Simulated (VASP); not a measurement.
# AlFe2 (P6/mmm) in VASP: single point with r2SCAN

Aim: the single point of AlFe2 with r2SCAN.

Everything below comes from runs of VASP 6.6.1. Logs are shortened: lines on timing, memory, paths and dates and some standing lists are left out, and cuts for length are marked.

### 1 The cell of the first run

Symmetry: P6/mmm, No. 191, hexagonal system. Conventional cell: a = 4.135 Å, b = 4.135 Å, c = 2.552 Å, α = 90.00°, β = 90.00°, γ = 120.00°. Al (site symmetry 6/mmm) has 2 Al at 2.55 Å and 12 Fe at 2.71 Å within 3.4 Å. Within 3.2 Å of Fe (site symmetry -6m2) lie 5 Fe at 2.39 to 2.55 Å and 6 Al at 2.71 Å.

### 2 Single point, r2SCAN

POSCAR

```
AlFe2
1.0
    4.1349222188      0.0000000000      0.0000000000
   -2.0674611094      3.5809476842      0.0000000000
    0.0000000000      0.0000000000      2.5522020000
Al Fe
1 2
Direct
    0.0000000000      0.0000000000      0.0000000000
    0.3333333333      0.6666666667      0.5000000000
    0.6666666667      0.3333333333      0.5000000000
```

INCAR.step1

```
  PREC = Accurate
  ENCUT = 520
  ISMEAR = 0
  SIGMA = 0.1
  LREAL = False
  LASPH = True
  NELM = 100
  NBANDS = 16
  GGA = PE
  ALGO = Normal
  EDIFF = 1E-4
  LWAVE = True
  LCHARG = False
```

INCAR.step2

```
  PREC = Accurate
  ENCUT = 520
  EDIFF = 1E-6
  ISMEAR = 0
  SIGMA = 0.1
  LREAL = False
  LASPH = True
  NELM = 100
  ALGO = Normal
  ISIF = 2
  LWAVE = False
  LCHARG = True
  METAGGA = R2SCAN
  LMIXTAU = True
  LELF = True
  LVHAR = True
  NBANDS = 16
  ISTART = 1
```

KPOINTS

```
Automatic mesh
0
Gamma
  12 12 16
```

Potentials or basis: VASP PAW PBE potentials, release 64 (Al, Fe).

Command:

```sh
> cat potpaw_PBE.64/Al/POTCAR potpaw_PBE.64/Fe/POTCAR > POTCAR
> cp INCAR.step1 INCAR
> mpirun -np 1 vasp_std > vasp.out
> cp INCAR.step2 INCAR
> mpirun -np 1 vasp_std > vasp.out
```

OUTCAR:

```text
PREC = Accurate
   ENCUT = 520
   EDIFF = 1E-6
   ISMEAR = 0
   LREAL = False
   LASPH = True
   NELM = 100
   ISIF = 2
   METAGGA = R2SCAN
   ISTART = 1

 ion  position               nearest neighbor table
   1  0.000  0.000  0.000-   2 2.71   3 2.71   2 2.71   3 2.71   3 2.71   3 2.71   2 2.71   2 2.71
                             3 2.71   3 2.71   2 2.71   2 2.71
   2  0.333  0.667  0.500-   3 2.39   3 2.39   3 2.39   1 2.71   1 2.71   1 2.71   1 2.71   1 2.71
                             1 2.71
   3  0.667  0.333  0.500-   2 2.39   2 2.39   2 2.39   1 2.71   1 2.71   1 2.71   1 2.71   1 2.71
                             1 2.71

  LATTYP: Found a hexagonal cell.
 ALAT       =     4.1349222188
 C/A-ratio  =     0.6172309574

  Lattice vectors:

 A1 = (   4.1349222188,   0.0000000000,   0.0000000000)
 A2 = (  -2.0674611094,   3.5809476842,   0.0000000000)
 A3 = (   0.0000000000,   0.0000000000,   2.5522020000)

Analysis of symmetry for initial positions (statically):
=====================================================================
 Subroutine PRICEL returns:
 Original cell was already a primitive cell.

 Routine SETGRP: Setting up the symmetry group for a
 hexagonal supercell.

 Subroutine GETGRP returns: Found 24 space group operations
 (whereof 24 operations were pure point group operations)
 out of a pool of 24 trial point group operations.

The static configuration has the point symmetry D_6h.

Analysis of symmetry for dynamics (positions and initial velocities):
=====================================================================
 Subroutine PRICEL returns:
 Original cell was already a primitive cell.

 Routine SETGRP: Setting up the symmetry group for a
 hexagonal supercell.

 Subroutine GETGRP returns: Found 24 space group operations
 (whereof 24 operations were pure point group operations)
 out of a pool of 24 trial point group operations.

The dynamic configuration has the point symmetry D_6h.

 Subroutine INISYM returns: Found 24 space group operations
 (whereof 24 operations are pure point group operations),
 and found     1 'primitive' translations

----------------------------------------------------------------------------------------

                                     Primitive cell

  volume of cell :      37.7903

  direct lattice vectors                    reciprocal lattice vectors
     4.134922219  0.000000000  0.000000000     0.241842518  0.139627843  0.000000000
    -2.067461109  3.580947684  0.000000000     0.000000000  0.279255685  0.000000000
     0.000000000  0.000000000  2.552202000     0.000000000  0.000000000  0.391818516

  length of vectors
     4.134922219  4.134922219  2.552202000     0.279255685  0.279255685  0.391818516

  position of ions in fractional coordinates (direct lattice)
     0.000000000  0.000000000  0.000000000
     0.333333333  0.666666667  0.500000000
     0.666666667  0.333333333  0.500000000

  ion indices of the primitive-cell ions
   primitive index   ion index
                 1           1
                 2           2
                 3           3

----------------------------------------------------------------------------------------

 KPOINTS: Automatic mesh

Automatic generation of k-mesh.
 Grid dimensions read from file:
 generate k-points for:   12   12   16

 Generating k-lattice:

  Cartesian coordinates                     Fractional coordinates (reciprocal lattice)
     0.020153543  0.011635654  0.000000000     0.083333333 -0.000000000  0.000000000
     0.000000000  0.023271307  0.000000000     0.000000000  0.083333333  0.000000000
     0.000000000  0.000000000  0.024488657     0.000000000  0.000000000  0.062500000

  Length of vectors
     0.023271307  0.023271307  0.024488657

  Shift w.r.t. Gamma in fractional coordinates (k-lattice)
     0.000000000  0.000000000  0.000000000

 Subroutine IBZKPT returns following result:
 ===========================================

 Found    171 irreducible k-points:

 Following reciprocal coordinates:
            Coordinates               Weight
  0.000000  0.000000  0.000000      1.000000
  0.083333  0.000000  0.000000      6.000000
  0.166667  0.000000  0.000000      6.000000
  0.250000  0.000000  0.000000      6.000000
  0.333333  0.000000  0.000000      6.000000
  0.416667  0.000000  0.000000      6.000000
[... 16 lines left out ...]
  0.250000  0.000000  0.062500     12.000000
  0.333333  0.000000  0.062500     12.000000
 [... further k-points ...]
   k-points           NKPTS =    171   k-points in BZ     NKDIM =    171   number of bands    NBANDS=     16
   number of dos      NEDOS =    301   number of ions     NIONS =      3
   total plane-waves  NPLWV =  20480
   dimension x,y,z NGX =    32 NGY =   32 NGZ =   20
   dimension x,y,z NGXF=    64 NGYF=   64 NGZF=   40
   ions per type =               1   2
   NGX,Y,Z   is equivalent  to a cutoff of  12.87, 12.87, 13.03 a.u.
   NGXF,Y,Z  is equivalent  to a cutoff of  25.73, 25.73, 26.06 a.u.
 SYSTEM =  unknown system
   PREC   = accura    normal or accurate (medium, high low for compatibility)
   ISTART =      1    job   : 0-new  1-cont  2-samecut
   ICHARG =      0    charge: 1-file 2-atom 10-const
   ISPIN  =      1    spin polarized calculation?
   LNONCOLLINEAR =      F non collinear calculations
   LSORBIT =      F    spin-orbit coupling
   LASPH  =      T    aspherical Exc in radial PAW
   ENCUT  =  520.0 eV  38.22 Ry    6.18 a.u.   7.69  7.69  4.75*2*pi/ulx,y,z
   NELM   =    100;   NELMIN=  2; NELMDL=  0     # of ELM steps
   EDIFF  = 0.1E-05   stopping-criterion for ELM
   LREAL  =      F    real-space projection
   EDIFFG = 0.1E-04   stopping-criterion for IOM
   NSW    =      0    number of steps for IOM
   IBRION =     -1    ionic relax: 0-MD 1-quasi-New 2-CG
   NFREE  =      0    steps in history (QN), initial steepest desc. (CG)
   ISIF   =      2    stress and relaxation
   ISYM   =      2    0-nonsym 1-usesym 2-fastsym
   POTIM  = 0.5000    time-step for ionic-motion
   TEBEG  =    0.0;   TEEND  =   0.0 temperature during run
   PSTRESS=    0.0 pullay stress
   NELECT =      19.0000    total number of electrons
   NUPDOWN=      -1.0000    fix difference up-down
   EMIN   =  10.00;   EMAX   =-10.00  energy-range for DOS
   EFERMI =   0.00;   METHOD = LEGACY
   ISMEAR =     0;   SIGMA  =   0.10  broadening in eV -4-tet -1-fermi 0-gaus
   EFERMI_NEDOS =   21; number of points for ismear=-14 and -15
   IALGO  =     38    algorithm
   IMIX   =      4    mixing-type and parameters
     AMIX     =   0.40;   BMIX     =  1.00
     AMIX_MAG =   1.60;   BMIX_MAG =  1.00
  volume/ion in A,a.u.               =      12.60        85.01
  Fermi-wavevector in a.u.,A,eV,Ry     =   1.301765  2.459979 23.056324  1.694592
  Thomas-Fermi vector in A             =   2.432877
   LORBIT       =      0    0 simple, 1 ext, 2 COOP (PROOUT), +10 PAW based schemes
   METAGGA = R2SCAN    functional components
   LHFCALC =     F    Hartree Fock is set to
   AEXX    =    0.0000 exact exchange contribution
   IVDW    =     0    specifies the selected vdW correction
   LEPSILON=     F    determine dielectric tensor
   LRPA    =     F    only Hartree local field effects (RPA)
 non-spin polarized calculation
 Gauss-broadening in eV      SIGMA  =   0.10
  energy-cutoff  :      520.00
  volume of cell :       37.79
 maximum number of plane-waves:      1060
 NGX is ok and might be reduce to    32
   NGX = 15   NGY = 15   NGZ =  9

 number of electron      18.9999993 magnetization

 Free energy of the ion-electron system (eV)
  ---------------------------------------------------
  ext. energy  EPLUGINS =         0.00000000
  ---------------------------------------------------
  free energy    TOTEN  =       -34.03656077 eV

  energy without entropy =      -34.00958019  energy(sigma->0) =      -34.02307048

 E-fermi :   6.7397     XC(G=0): -13.0613

 val. band max:        6.7385631632   @ k =   0.2500   0.1667   0.1250
 cond. band min:       6.7413451090   @ k =   0.0833   0.0000   0.1875
 fundamental gap:      0.0027819457
 Fermi energy:         6.7397080264

 k-point     1 :       0.0000    0.0000    0.0000
  band No.  band energies     occupation
      1      -3.5949      2.00000
      2       3.4263      2.00000
      3       3.4263      2.00000
      4       3.7638      2.00000
      5       4.8599      2.00000
      6       4.9226      2.00000
[... 8 lines left out ...]
     15      11.2653      0.00000
     16      11.2653      0.00000

 k-point     2 :       0.0833    0.0000    0.0000
  band No.  band energies     occupation
      1      -3.5082      2.00000
      2       3.2081      2.00000
      3       3.4670      2.00000
      4       3.8393      2.00000
      5       4.7317      2.00000
      6       4.9197      2.00000
[... 8 lines left out ...]
     15      11.9344      0.00000
     16      12.0806      0.00000

 k-point     3 :       0.1667    0.0000    0.0000
  band No.  band energies     occupation
      1      -3.2516      2.00000
      2       2.7251      2.00000
      3       3.5830      2.00000
      4       3.9505      2.00000
      5       4.4542      2.00000
      6       4.9170      2.00000
[... 8 lines left out ...]
     15      13.0364      0.00000
     16      13.1959      0.00000

 k-point     4 :       0.2500    0.0000    0.0000
  band No.  band energies     occupation
      1      -2.8367      2.00000
      2       2.0867      2.00000
      3       3.7532      2.00000
      4       4.0489      2.00000
      5       4.0756      2.00000
      6       4.9318      2.00000
[... 8 lines left out ...]
     15      14.2702      0.00000
     16      14.3622      0.00000

 k-point     5 :       0.3333    0.0000    0.0000
  band No.  band energies     occupation
      1      -2.2897      2.00000
      2       1.3441      2.00000
      3       3.6329      2.00000
      4       3.9347      2.00000
      5       4.2112      2.00000
      6       4.8627      2.00000
[... 8 lines left out ...]
     15      15.5899      0.00000
     16      15.6275      0.00000

 k-point     6 :       0.4167    0.0000    0.0000
  band No.  band energies     occupation
      1      -1.6828      2.00000
      2       0.5938      2.00000
      3       3.3369      2.00000
      4       4.0679      2.00000
      5       4.3489      2.00000
      6       4.7517      2.00000
[... 8 lines left out ...]
     15      16.8848      0.00000
     16      16.9020      0.00000
[... 267 lines left out ...]
 k-point    21 :       0.0833    0.0000    0.0625
  band No.  band energies     occupation
      1      -3.4119      2.00000
      2       3.2571      2.00000
      3       3.5065      2.00000
      4       3.8824      2.00000
      5       4.7725      2.00000
      6       4.9004      2.00000
[... 8 lines left out ...]
     15      12.0202      0.00000
     16      12.1515      0.00000

 k-point    22 :       0.1667    0.0000    0.0625
  band No.  band energies     occupation
      1      -3.1565      2.00000
      2       2.7825      2.00000
      3       3.6179      2.00000
      4       3.9902      2.00000
      5       4.4918      2.00000
      6       4.8879      2.00000
[... 8 lines left out ...]
     15      13.1284      0.00000
     16      13.2493      0.00000

 k-point    23 :       0.2500    0.0000    0.0625
  band No.  band energies     occupation
      1      -2.7437      2.00000
      2       2.1518      2.00000
      3       3.7809      2.00000
      4       4.0909      2.00000
      5       4.1163      2.00000
      6       4.8826      2.00000
[... 8 lines left out ...]
     15      14.3615      0.00000
     16      14.3913      0.00000

 k-point    24 :       0.3333    0.0000    0.0625
  band No.  band energies     occupation
      1      -2.2004      2.00000
      2       1.4181      2.00000
      3       3.6844      2.00000
      4       3.9547      2.00000
      5       4.2537      2.00000
      6       4.9035      2.00000
[... 8 lines left out ...]
     15      15.6147      0.00000
     16      15.6806      0.00000

 [... further k-points ...]

------------------------ aborting loop because EDIFF is reached ----------------------------------------

  FORCE on cell =-STRESS in cart. coord.  units (eV):
  Direction    XX          YY          ZZ          XY          YZ          ZX
  --------------------------------------------------------------------------------------
  -------------------------------------------------------------------------------------
  Total       -5.7129393     -5.7129393     -2.2232755     -0.0000000      0.0000000      0.0000000
  in kB     -242.2087475   -242.2087475    -94.2591446     -0.0000000      0.0000000      0.0000000
  external PRESSURE =    -192.8922132 kB  Pullay stress =       0.0000000 kB

 VOLUME and BASIS-vectors are now :
 -----------------------------------------------------------------------------
  energy-cutoff  :      520.00
  volume of cell :       37.79
      direct lattice vectors                 reciprocal lattice vectors
     4.134922219  0.000000000  0.000000000     0.241842518  0.139627843  0.000000000
    -2.067461109  3.580947684  0.000000000     0.000000000  0.279255685  0.000000000
     0.000000000  0.000000000  2.552202000     0.000000000  0.000000000  0.391818516

 POSITION                                       TOTAL-FORCE (eV/Angst)
 -----------------------------------------------------------------------------------
      0.00000      0.00000      0.00000         0.000000      0.000000      0.000000
     -0.00000      2.38730      1.27610        -0.000000      0.000000     -0.000000
      2.06746      1.19365      1.27610         0.000000      0.000000      0.000000
 -----------------------------------------------------------------------------------
    total drift:                               -0.000000      0.000000      0.000000

  FREE ENERGIE OF THE ION-ELECTRON SYSTEM (eV)
  ---------------------------------------------------
  free  energy   TOTEN  =       -34.0365607703 eV

  energy  without entropy=      -34.0095801893  energy(sigma->0) =      -34.02307048
```

It took 6 min on 1 thread of Oxide Virtual Turin-like, shared host; peak memory 0.21 GiB.

What came out:

```
Free energy            : -34.0366 eV
Pressure               : -19.3 GPa
Band gap on the k mesh : zero (an odd number of electrons rules out a gap without spin polarisation)
```

Caveat: the stress differs along the axes, from -24 to -9 GPa; the PAW data sets were made with another functional, which shifts forces and pressure a little; the run has no spin polarisation.
